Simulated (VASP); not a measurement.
Wanted: the native input for a VASP 6.6.1 run.

```
Task                   : single point
Functional             : PBEsol
Potentials or basis    : VASP PAW PBE potentials, release 64 (Bi_d, P)
Cutoff                 : 500 eV
k mesh                 : 11 × 11 × 11
Occupations            : fermi-dirac, width 0.05 eV
Spin                   : no spin polarisation
Dipole correction      : no
Further INCAR settings : ALGO = Normal; EDIFF = 1e-06; NBANDS = 17
```

The structure of BiP (zincblende type) lies in POSCAR:

```
BiP
1.0
    0.0000000000      2.9222175069      2.9222175069
    2.9222175069      0.0000000000      2.9222175069
    2.9222175069      2.9222175069      0.0000000000
Bi P
1 1
Direct
    0.0000000000      0.0000000000      0.0000000000
    0.2500000000      0.2500000000      0.2500000000
```

These files were run (other wordings do the same):

INCAR

```
SYSTEM = BiP
  PREC = Accurate
  ENCUT = 500
  EDIFF = 1E-6
  ISMEAR = -1
  SIGMA = 0.05
  LREAL = .FALSE.
  LASPH = .TRUE.
  NELM = 120
  ALGO = Normal
  ISIF = 2
  LWAVE = .FALSE.
  LCHARG = .FALSE.
  GGA = PS
  NBANDS = 17
  GGA_COMPAT = .FALSE.
```

KPOINTS

```
regular mesh
0
G
  11 11 11
  0 0 0
```

Potentials or basis: VASP PAW PBE potentials, release 64 (Bi_d, P).

Command:

```bash
$ cat potpaw_PBE.64/Bi_d/POTCAR potpaw_PBE.64/P/POTCAR > POTCAR
$ mpirun -np 1 vasp_std > vasp.out
```

Results of the run:

* Pressure: 21.9 GPa
* Band gap on the k mesh: zero (bands 10 and 11 overlap by 1.43 eV)

Caveat: the cell stands under pressure; the PAW data sets were made with another functional, which shifts forces and pressure a little; spin-orbit coupling is left out, which moves the levels of the heavy elements.

Wall time 26 s on 1 thread of Intel Xeon 8481C, with other jobs on the host, peak memory 0.19 GiB.
